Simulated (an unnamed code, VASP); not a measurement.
# Al2Cu: VASP beside the unnamed code

Contents of INCAR:

```
PREC = Accurate ; ENCUT = 520
EDIFF = 1E-7 ; ISMEAR = 0
SIGMA = 0.15 ; LREAL = False
LASPH = True ; NELM = 80
ALGO = Fast ; ISIF = 2
LWAVE = False ; LCHARG = True
GGA = PS ; LELF = True
LVHAR = True ; NBANDS = 16
```

The input KPOINTS:

```
regular mesh
0
Gamma
  16 16 16
```

File POSCAR:

```
Al2Cu
1.0
   -2.0246315468      2.0246315468      2.8630136658
    2.0246315468     -2.0246315468      2.8630136658
    2.0246315468      2.0246315468     -2.8630136658
Al Cu
2 1
Direct
    0.7500000000      0.2808698144      0.5308698144
    0.2500000000      0.7191301856      0.4691301856
    0.5000000000      0.5000000000      0.0000000000
```

Input for the unnamed code:

```yaml
crystal:
  lattice:
    - [-2.0246315468, 2.0246315468, 2.8630136658]
    - [2.0246315468, -2.0246315468, 2.8630136658]
    - [2.0246315468, 2.0246315468, -2.8630136658]
  atoms:
    - { symbol: Al, position: [0.75, 0.2808698144, 0.5308698144] }
    - { symbol: Al, position: [0.25, 0.7191301856, 0.4691301856] }
    - { symbol: Cu, position: [0.5, 0.5, 0.0] }
basis:
  ecutwfc: 420
kpoints:
  mp_grid: { grid: [16, 16, 16] }
hamiltonian:
  xc: pbesol
scf:
  occupations: { method: gaussian, width: 0.15 }
output:
  forces: true
  stress: true
  eigenvalues: true
```

Change from the starting cell: mode 7 (289.8 1/cm) frozen in, largest displacement +0.125 Å.

Alike in both runs: task single point; functional PBEsol; k mesh 16 × 16 × 16; occupations gaussian, width 0.15 eV; no spin polarisation.

|  | VASP | unnamed code |
| --- | --- | --- |
| version | VASP 6.6.1 | unnamed code |
| potentials or method | VASP PAW PBE potentials, release 64 (Al, Cu) | scalar-relativistic, plane waves, PAW |
| plane-wave cutoff (eV) | 520 | 420 |
| valence electrons in the cell | 17 | 25 |

```csv
,VASP,unnamed code,unnamed code less VASP
gap on the k mesh at the Fermi level (eV),none,none,-
pressure (GPa),1.6,1.4,-0.25
"traceless stress, the component that is largest in VASP (GPa)",-4.40,-4.37,+0.033
rms of the force components (eV/Å),0.503,0.502,-0.0014
```

VASP's potentials were made for PBE, not for PBEsol. Atom by atom the forces differ by 0.001 eV/Å (rms over components). A gap of «none» marks a metal or a gap that the smearing closes. With one functional, cell and mesh, what is left measures potentials, basis and numerics. VASP's potentials hold 17 valence electrons a cell and the unnamed code's 25, so a difference there can come from the potentials and not from the codes.

Time and hardware:

|  | VASP | unnamed code |
| --- | --- | --- |
| wall time | not given | 18 s |
| run on | 1 core | 2 threads |
| processor | AMD EPYC 9R45 (Zen 5) | Arm Neoverse V2 |
| launch command | `mpirun -np 1 vasp_std > vasp.out` | `dft run input.yaml --threads 2 --pin off --max-ram 5120MiB --backend cpu --events-out ev --progress --plain --runs-dir out` |

Each run was timed once on a shared host, so it is rough. A run may also have computed things that aren't shown. The unnamed code was a development build. These times show the scale of the cost.
